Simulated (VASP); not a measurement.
Set up this calculation in VASP 6.6.1, as the native input.

| Quantity | Value |
| --- | --- |
| Task | single point |
| Functional | PBE |
| Potentials or basis | VASP PAW PBE potentials, release 64 (Hf_pv, Si, O) |
| Cutoff | 520 eV |
| k mesh | 1 × 1 × 1 |
| Occupations | fermi-dirac, width 0.01 eV |
| Spin | no spin polarisation |
| Dipole correction | no |
| Further INCAR settings | ALGO = Normal; EDIFF = 1e-06; NBANDS = 99 |

The structure of Hf7SiO15 (a cell with a defect) lies in POSCAR:

```
Hf7SiO15
1.0
    0.0000000000      5.0697034800      5.1017273300
    5.2943205200      0.0000000000      5.1017273300
    5.2943205200      5.0697034800      0.0000000000
Hf Si O
7 1 15
Direct
    0.2509065803      0.0154790793      0.0109998616
    0.2605897594      0.4692040455      1.0171944395
    0.7905119580      1.0032993157      0.4812371740
    0.2704486775      0.0241989786      0.4749481716
    0.7507241660      0.5506425223     -0.0302741408
    0.2623918136      0.5276678543      0.4411238879
    0.7881780432      1.0040961041      0.9692067891
    0.6432495567      0.4523487845      0.5962061678
    0.0306204308      0.3079066774      0.0727899564
    0.6274754310      0.6775868683      0.3746524094
    0.3828256150      0.4233558475      0.7035744125
    0.9040906571      0.9576817164      0.1886036241
    0.1648125772      0.3633432465      0.3604325403
    0.6053786798      0.9048790235      0.8443830329
    0.3515742720      0.6649098841      0.0888858079
    0.8273933831      0.1921195512      0.6036747314
    0.1684361038      0.8711498358      0.3835802046
    0.6367255841      0.4152724261      0.8498045511
    0.4378111647      0.1127600082      0.1210244775
    0.9320364061      0.6099662317      0.6444100334
    0.1554187403      0.0640751542      0.7706829575
   -0.0141000802      0.7166829052      0.9254095913
    0.5919053021      0.3115361603      0.3334523679
```

One way to write it, as run:

INCAR

```
PREC = Accurate ; ENCUT = 520
EDIFF = 1E-6 ; ISMEAR = -1
SIGMA = 0.01 ; LREAL = False
LASPH = True ; NELM = 120
ALGO = Normal ; ISIF = 2
LWAVE = False ; LCHARG = True
GGA = PE ; LELF = True
LVHAR = True ; NBANDS = 99
GGA_COMPAT = False
```

KPOINTS

```
Automatic mesh
0
Gamma
  1 1 1
```

Potentials or basis: VASP PAW PBE potentials, release 64 (Hf_pv, Si, O).

Command:

```bash
$ cat potpaw_PBE.64/Hf_pv/POTCAR potpaw_PBE.64/Si/POTCAR potpaw_PBE.64/O/POTCAR > POTCAR
$ mpirun -np 1 vasp_gam > vasp.out
```

It gave:

```json
{
 "Pressure": "-1.1 GPa",
 "Largest force": "0.169 eV/Å"
}
```

Caveat: the k points lie up to 1.06 Å⁻¹ apart.

Wall time 43 s on 1 thread of Intel(R) Xeon(R) 6975P-C (Granite Rapids), with other jobs on the host, peak memory 0.4 GiB.
